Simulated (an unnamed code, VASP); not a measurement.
Fe3Ge in VASP and in the unnamed code

```
CELL_PARAMETERS angstrom
0.00000 2.93198 2.93198
2.93198 0.00000 2.93198
2.93198 2.93198 0.00000
ATOMIC_POSITIONS crystal
Ge 0.00000 0.00000 0.00000
Fe 0.75000 0.75000 0.75000
Fe 0.25000 0.25000 0.25000
Fe 0.50000 0.50000 0.50000
```

Change from the starting cell: volume scaled by 1.06.

Alike in both runs: task single point; functional PBEsol; k mesh 8 × 8 × 8; occupations fermi-dirac, width 0.05 eV; collinear spin.

|  | VASP | unnamed code |
| --- | --- | --- |
| version | VASP 6.6.1 | unnamed code |
| potentials or method | VASP PAW PBE potentials, release 64 (Ge_d, Fe), cutoff 520 eV | all-electron LAPW, scalar-relativistic |

|  | VASP | unnamed code | unnamed code less VASP |
| --- | --- | --- | --- |
| gap on the k mesh at the Fermi level (eV) | none | none | - |
| pressure (GPa) | -17.5 | -17.7 | -0.20 |
| net moment per atom (μB) | 1.58 | 1.57 | -0.001 |
| size of the moment on the site where the two differ most (μB) | 2.56 | 2.60 | +0.040 |

VASP's potentials were made for PBE, not for PBEsol. Site moments also hang on the region over which each program counts them. A gap of «none» marks a metal or a gap that the smearing closes. The unnamed code ran all-electron here, and VASP with PAW potentials.

How long it took:

- unnamed code: 21 s of wall time on 4 threads of an Arm Neoverse V1, started by `dft run input.yaml --threads 4 --pin off --max-ram 12288MiB --backend cpu --events-out ev --progress --plain --runs-dir out`.

Each run was timed once on a host shared with other jobs, which can slow it. A run may also have computed things that aren't shown. The unnamed code was a development build. These times show the scale of the cost.
